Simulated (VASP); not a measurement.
The system is SnS2.

```
Sn S
1.0
     3.85917    0.00000    0.00000
    -1.92959    3.34214    0.00000
     0.00000    0.00000    5.65996
Sn S
1 2
Direct
  0.00000 0.00000 0.00000
  0.33333 0.66667 0.24617
  0.66667 0.33333 0.75383
```

This cell differs from its parent crystal: epitaxial xy strain +5.4%.

Base run:

| Item | Value |
| --- | --- |
| Program | VASP 6.6.1 |
| Functional | PBE |
| Potentials or basis | VASP PAW PBE potentials, release 64 (Sn_d, S) |
| Cutoff | 500 eV |
| k mesh | 12 × 12 × 4 |
| Occupations | fermi-dirac, width 0.02 eV |
| Spin | no spin polarisation |

Its results: band gap on the k mesh 0.59 eV; pressure -1.7 GPa; largest force 0.173 eV/Å.

Question: The run is repeated on the same cell with these changes: functional from PBE to r2SCAN; cutoff from 500 eV to 550 eV; occupations from fermi-dirac, width 0.02 eV to gaussian, width 0.01 eV. What comes out?

Answer: Band gap on the k mesh 0.94 eV; pressure -3.9 GPa; largest force 0.034 eV/Å.

Caveats: spin-orbit coupling is left out, which moves the levels of the heavy elements; the stress differs along the axes, from -4 to 2 GPa (at least some runs); semilocal functionals underestimate gaps, and a narrow one can read as zero (at least some runs); this functional lacks dispersion, which binds layers or chains, so the pressure and a relaxed spacing across them are unreliable (at least some runs); the stress differs along the axes, from -6 to 1 GPa (at least some runs); the PAW data sets were made with another functional, which shifts forces and pressure a little (at least some runs).

A k mesh can miss the band edges.

Wall-clock times with 3 atoms in the input: PBE single point, 2.4 min; r2SCAN single point, 14 min. They ran on one MPI rank of Intel Xeon 8259CL. Launch command: `mpirun -np 1 vasp_std > vasp.out`. Each time covers all that its run computed. The hosts were shared, so the times are rough.
